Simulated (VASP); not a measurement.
# GaAs in VASP: notebook

The runs below take GaAs through single point, with PBE.

Program: VASP 6.6.1. These are calculated values, not measurements. Logs are shortened: lines on timing, memory, paths and dates and some standing lists are left out, and cuts for length are marked.

## Step 1: The cell of the first run

It takes space group Imm2 (No. 44, orthorhombic). Conventional cell: a = 3.958 Å, b = 4.038 Å, c = 5.654 Å, α = 90.00°, β = 90.00°, γ = 90.00°. Within 3.2 Å of Ga (site symmetry mm2) lie 4 As at 2.43 to 2.46 Å. Within 3.2 Å of As (site symmetry mm2) lie 4 Ga at 2.43 to 2.46 Å.

## Step 2: Single point, PBE

File INCAR:

```
SYSTEM = GaAs
  PREC = Accurate
  ENCUT = 500
  EDIFF = 1E-6
  ISMEAR = -1
  SIGMA = 0.05
  LREAL = .FALSE.
  LASPH = .TRUE.
  NELM = 120
  ALGO = Normal
  ISIF = 2
  LWAVE = .FALSE.
  LCHARG = .FALSE.
  GGA = PE
  NBANDS = 16
  GGA_COMPAT = .FALSE.
```

File KPOINTS:

```
Automatic mesh
0
G
  6 6 6
  0 0 0
```

File POSCAR:

```
GaAs
1.0
    0.0282685000      2.8268500000      2.8268500000
    2.8268500000      0.0282685000      2.8268500000
    2.8551185000      2.8551185000      0.0000000000
Ga As
1 1
Direct
    0.0000000000      0.0000000000      0.0000000000
    0.2500000000      0.2500000000      0.2500000000
```

Potentials or basis: VASP PAW PBE potentials, release 64 (Ga_d, As).

Started as:

```
cat potpaw_PBE.64/Ga_d/POTCAR potpaw_PBE.64/As/POTCAR > POTCAR
mpirun -np 1 vasp_std > vasp.out
```

OUTCAR:

```text
SYSTEM = GaAs
   PREC = Accurate
   ENCUT = 500
   EDIFF = 1E-6
   ISMEAR = -1
   LREAL = .FALSE.
   LASPH = .TRUE.
   NELM = 120
   ISIF = 2
   GGA = PE

 ion  position               nearest neighbor table
   1  0.000  0.000  0.000-   2 2.43   2 2.43   2 2.46   2 2.46
   2  0.250  0.250  0.250-   1 2.43   1 2.43   1 2.46   1 2.46

  LATTYP: Found a body centered orthorhombic cell.
 ALAT       =     3.9577919127
 B/A-ratio  =     1.0202020202
 C/A-ratio  =     1.4284985479

  Lattice vectors:

 A1 = (   2.8268500000,   0.0282685000,  -2.8268500000)
 A2 = (  -2.8268500000,  -0.0282685000,  -2.8268500000)
 A3 = (   0.0282685000,   2.8268500000,   2.8268500000)

Analysis of symmetry for initial positions (statically):
=====================================================================
 Subroutine PRICEL returns:
 Original cell was already a primitive cell.

 Routine SETGRP: Setting up the symmetry group for a
 body centered orthorhombic supercell.

 Subroutine GETGRP returns: Found  4 space group operations
 (whereof  4 operations were pure point group operations)
 out of a pool of  8 trial point group operations.

The static configuration has the point symmetry C_2v.

Analysis of symmetry for dynamics (positions and initial velocities):
=====================================================================
 Subroutine PRICEL returns:
 Original cell was already a primitive cell.

 Routine SETGRP: Setting up the symmetry group for a
 body centered orthorhombic supercell.

 Subroutine GETGRP returns: Found  4 space group operations
 (whereof  4 operations were pure point group operations)
 out of a pool of  8 trial point group operations.

The dynamic configuration has the point symmetry C_2v.

 Subroutine INISYM returns: Found  4 space group operations
 (whereof  4 operations are pure point group operations),
 and found     1 'primitive' translations

----------------------------------------------------------------------------------------

                                     Primitive cell

  volume of cell :      45.1747

  direct lattice vectors                    reciprocal lattice vectors
     0.028268500  2.826850000  2.826850000    -0.178661940  0.178661940  0.176875321
[... 82 lines left out ...]
   LSORBIT =      F    spin-orbit coupling
   LASPH  =      T    aspherical Exc in radial PAW
   ENCUT  =  500.0 eV  36.75 Ry    6.06 a.u.   7.29  7.29  7.36*2*pi/ulx,y,z
   NELM   =    120;   NELMIN=  2; NELMDL= -5     # of ELM steps
   EDIFF  = 0.1E-05   stopping-criterion for ELM
   LREAL  =      F    real-space projection
   EDIFFG = 0.1E-04   stopping-criterion for IOM
   NSW    =      0    number of steps for IOM
   IBRION =     -1    ionic relax: 0-MD 1-quasi-New 2-CG
   NFREE  =      0    steps in history (QN), initial steepest desc. (CG)
   ISIF   =      2    stress and relaxation
   ISYM   =      2    0-nonsym 1-usesym 2-fastsym
   POTIM  = 0.5000    time-step for ionic-motion
   TEBEG  =    0.0;   TEEND  =   0.0 temperature during run
   PSTRESS=    0.0 pullay stress
   NELECT =      18.0000    total number of electrons
   NUPDOWN=      -1.0000    fix difference up-down
   EMIN   =  10.00;   EMAX   =-10.00  energy-range for DOS
   EFERMI =   0.00;   METHOD = LEGACY
   ISMEAR =    -1;   SIGMA  =   0.05  broadening in eV -4-tet -1-fermi 0-gaus
   EFERMI_NEDOS =   21; number of points for ismear=-14 and -15
   IALGO  =     38    algorithm
   IMIX   =      4    mixing-type and parameters
     AMIX     =   0.40;   BMIX     =  1.00
     AMIX_MAG =   1.60;   BMIX_MAG =  1.00
  volume/ion in A,a.u.               =      22.59       152.43
  Fermi-wavevector in a.u.,A,eV,Ry     =   1.204668  2.276492 19.745115  1.451225
  Thomas-Fermi vector in A             =   2.340387
   LORBIT       =      0    0 simple, 1 ext, 2 COOP (PROOUT), +10 PAW based schemes
   GGA     = PE    functional components
   LHFCALC =     F    Hartree Fock is set to
   AEXX    =    0.0000 exact exchange contribution
   IVDW    =     0    specifies the selected vdW correction
   LEPSILON=     F    determine dielectric tensor
   LRPA    =     F    only Hartree local field effects (RPA)
 non-spin polarized calculation
  energy-cutoff  :      500.00
  volume of cell :       45.17
 maximum number of plane-waves:      1161
 NGX is ok and might be reduce to    30
   NGX = 15   NGY = 15   NGZ = 15

 number of electron      17.9999996 magnetization

 Free energy of the ion-electron system (eV)
  ---------------------------------------------------
  ext. energy  EPLUGINS =         0.00000000
  ---------------------------------------------------
  free energy    TOTEN  =        -8.22243057 eV

  energy without entropy =       -8.22237173  energy(sigma->0) =       -8.22240115

 E-fermi :   4.2286     XC(G=0):  -9.5840

 val. band max:        3.9723994396   @ k =   0.0000   0.0000   0.0000
 cond. band min:       4.4559397178   @ k =   0.0000   0.0000   0.0000
 fundamental gap:      0.4835402781
 Fermi energy:         4.2285824082

 k-point     1 :       0.0000    0.0000    0.0000
  band No.  band energies     occupation
      1     -10.8802      2.00000
      2     -10.8787      2.00000
      3     -10.8766      2.00000
      4     -10.7995      2.00000
      5     -10.7993      2.00000
      6      -8.7863      2.00000
[... 433 lines left out ...]
      3     -10.8374      2.00000
      4     -10.8172      2.00000
      5     -10.7896      2.00000
      6      -6.5501      2.00000
[... 8 lines left out ...]
     15      16.2450      0.00000
     16      16.8648      0.00000

 [... further k-points ...]

------------------------ aborting loop because EDIFF is reached ----------------------------------------

  FORCE on cell =-STRESS in cart. coord.  units (eV):
  Direction    XX          YY          ZZ          XY          YZ          ZX
  --------------------------------------------------------------------------------------
  -------------------------------------------------------------------------------------
  Total        0.9837825      0.9837825      0.9781805     -0.4385157      0.0000000     -0.0000000
  in kB       34.8911143     34.8911143     34.6924315    -15.5525234      0.0000000     -0.0000000
  external PRESSURE =      34.8248867 kB  Pullay stress =       0.0000000 kB

 VOLUME and BASIS-vectors are now :
 -----------------------------------------------------------------------------
  energy-cutoff  :      500.00
  volume of cell :       45.17
      direct lattice vectors                 reciprocal lattice vectors
     0.028268500  2.826850000  2.826850000    -0.178661940  0.178661940  0.176875321
     2.826850000  0.028268500  2.826850000     0.178661940 -0.178661940  0.176875321
     2.855118500  2.855118500  0.000000000     0.175124080  0.175124080 -0.176875321

 POSITION                                       TOTAL-FORCE (eV/Angst)
 -----------------------------------------------------------------------------------
      0.00000      0.00000      0.00000        -0.000000     -0.000000      0.157285
      1.42756      1.42756      1.41342         0.000000      0.000000     -0.157285
 -----------------------------------------------------------------------------------
    total drift:                               -0.000000     -0.000000     -0.000195

  FREE ENERGIE OF THE ION-ELECTRON SYSTEM (eV)
  ---------------------------------------------------
  free  energy   TOTEN  =        -8.2224305687 eV

  energy  without entropy=       -8.2223717255  energy(sigma->0) =       -8.22240115
```

Run time: 27 s. Hardware: 1 thread of Intel Xeon (Emerald Rapids), shared host; peak memory 0.18 GiB.

Results:

| Item | Value |
| --- | --- |
| Free energy | -8.2224 eV |
| Pressure | 3.5 GPa |
| Largest force | 0.157 eV/Å |
| Band gap on the k mesh | 0.48 eV |

Forces in eV/Å, atoms in the order of the input:
```
Ga   0.000  0.000  0.157
As   0.000  0.000 -0.157
```

Caveat: the cell stands under pressure; semilocal functionals underestimate gaps, and a narrow one can read as zero. A k mesh can miss the band edges.

## Step 3: Single point, PBE

File INCAR:

```
PREC     = Accurate       # precision mode
ENCUT    = 500            # plane-wave cutoff, eV
EDIFF    = 1E-6           # SCF threshold, eV
ISMEAR   = -1             # smearing method
SIGMA    = 0.05           # smearing width, eV
LREAL    = False          # projectors in reciprocal space
LASPH    = True           # aspherical terms in the spheres
NELM     = 120            # most SCF steps
ALGO     = Normal         # electronic algorithm
ISIF     = 2              # what is computed and relaxed
LWAVE    = False          # write WAVECAR
LCHARG   = False          # write CHGCAR
GGA      = PE             # functional
NBANDS   = 16             # bands
GGA_COMPAT= False
```

File KPOINTS:

```
Automatic mesh
0
Gamma
  6 6 6
```

File POSCAR:

```
GaAs
1.0
    0.0000000000      2.8268500000      2.8268500000
    2.8268500000      0.0000000000      2.8268500000
    2.8268500000      2.8268500000      0.0000000000
Ga As
1 1
Direct
    0.0000000000      0.0000000000      0.0000000000
    0.2500000000      0.2500000000      0.2500000000
```

Potentials or basis: VASP PAW PBE potentials, release 64 (Ga_d, As).

Started as:

```
cat potpaw_PBE.64/Ga_d/POTCAR potpaw_PBE.64/As/POTCAR > POTCAR
mpirun -np 1 vasp_std > vasp.out
```

OUTCAR:

```text
PREC = Accurate
   ENCUT = 500
   EDIFF = 1E-6
   ISMEAR = -1
   LREAL = False
   LASPH = True
   NELM = 120
   ISIF = 2
   GGA = PE

 ion  position               nearest neighbor table
   1  0.000  0.000  0.000-   2 2.45   2 2.45   2 2.45   2 2.45
   2  0.250  0.250  0.250-   1 2.45   1 2.45   1 2.45   1 2.45

  LATTYP: Found a face centered cubic cell.
 ALAT       =     5.6537000000

  Lattice vectors:

 A1 = (   0.0000000000,   2.8268500000,   2.8268500000)
[... 478 lines left out ...]

------------------------ aborting loop because EDIFF is reached ----------------------------------------

  FORCE on cell =-STRESS in cart. coord.  units (eV):
  Direction    XX          YY          ZZ          XY          YZ          ZX
  --------------------------------------------------------------------------------------
  -------------------------------------------------------------------------------------
  Total        0.9669803      0.9669803      0.9669803      0.0000000     -0.0000000     -0.0000000
  in kB       34.2917724     34.2917724     34.2917724      0.0000000     -0.0000000     -0.0000000
  external PRESSURE =      34.2917724 kB  Pullay stress =       0.0000000 kB

 VOLUME and BASIS-vectors are now :
 -----------------------------------------------------------------------------
  energy-cutoff  :      500.00
  volume of cell :       45.18
      direct lattice vectors                 reciprocal lattice vectors
     0.000000000  2.826850000  2.826850000    -0.176875321  0.176875321  0.176875321
     2.826850000  0.000000000  2.826850000     0.176875321 -0.176875321  0.176875321
     2.826850000  2.826850000  0.000000000     0.176875321  0.176875321 -0.176875321

 POSITION                                       TOTAL-FORCE (eV/Angst)
 -----------------------------------------------------------------------------------
      0.00000      0.00000      0.00000        -0.000000     -0.000000     -0.000000
      1.41342      1.41342      1.41342         0.000000      0.000000      0.000000
 -----------------------------------------------------------------------------------
    total drift:                               -0.000000     -0.000000     -0.000000

  FREE ENERGIE OF THE ION-ELECTRON SYSTEM (eV)
  ---------------------------------------------------
  free  energy   TOTEN  =        -8.2269178177 eV

  energy  without entropy=       -8.2268621490  energy(sigma->0) =       -8.22688998
```

OSZICAR:

```text
N       E                     dE             d eps       ncg     rms          rms(c)
DAV:   1     0.833900543521E+02    0.83390E+02   -0.87546E+03   520   0.150E+03
DAV:   2    -0.174183437902E+01   -0.85132E+02   -0.81188E+02   568   0.311E+02
DAV:   3    -0.828961859486E+01   -0.65478E+01   -0.65238E+01   648   0.667E+01
DAV:   4    -0.838991322371E+01   -0.10029E+00   -0.10029E+00   616   0.913E+00
DAV:   5    -0.839131563975E+01   -0.14024E-02   -0.14024E-02   672   0.936E-01    0.291E+00
DAV:   6    -0.824584802715E+01    0.14547E+00   -0.21376E-01   768   0.797E+00    0.176E+00
DAV:   7    -0.822545812348E+01    0.20390E-01   -0.65586E-02   664   0.184E+00    0.565E-01
DAV:   8    -0.822637742891E+01   -0.91931E-03   -0.10663E-02   600   0.116E+00    0.110E-01
DAV:   9    -0.822679469797E+01   -0.41727E-03   -0.97318E-04   632   0.369E-01    0.507E-02
DAV:  10    -0.822686478544E+01   -0.70087E-04   -0.74863E-05   704   0.894E-02    0.276E-02
DAV:  11    -0.822691755431E+01   -0.52769E-04   -0.73514E-05   568   0.648E-02    0.311E-03
DAV:  12    -0.822691781772E+01   -0.26340E-06   -0.11647E-06   544   0.154E-02
   1 F= -.82269178E+01 E0= -.82268900E+01  d E =-.556687E-04
```

stdout:

```text
POSCAR found type information on POSCAR GaAs
 POSCAR found :  2 types and       2 ions
 scaLAPACK will be used
 LDA part: xc-table for (Slater+PW92), standard interpolation
 POSCAR, INCAR and KPOINTS ok, starting setup
 FFT: planning ... GRIDC
 FFT: planning ... GRID_SOFT
 FFT: planning ... GRID
 WAVECAR not read
 entering main loop
```

It used 17 s of CPU time on 1 thread of Intel Xeon 8481C, on a shared host.

Results:

- Free energy: -8.2269 eV
- Pressure: 3.4 GPa
- Band gap on the k mesh: 0.52 eV

Levels at points of the mesh, in eV from the valence-band top:
```
           k point  band 6  band 7  band 8  band 9  band 10  band 11  band 12  band 13
(0.00, 0.00, 0.00)  -12.73    0.00    0.00    0.00     0.52     3.72     3.72     3.72
(0.50, 0.00, 0.00)  -10.96   -6.64   -1.14   -1.14     1.00     4.63     4.63     7.75
(0.50, 0.50, 0.00)  -10.22   -6.82   -2.68   -2.68     1.46     1.65    10.16    10.16
```

Caveat: the cell stands under pressure; semilocal functionals underestimate gaps, and a narrow one can read as zero. Expect the measured gap to be larger: semilocal functionals such as PBE lack the derivative discontinuity.
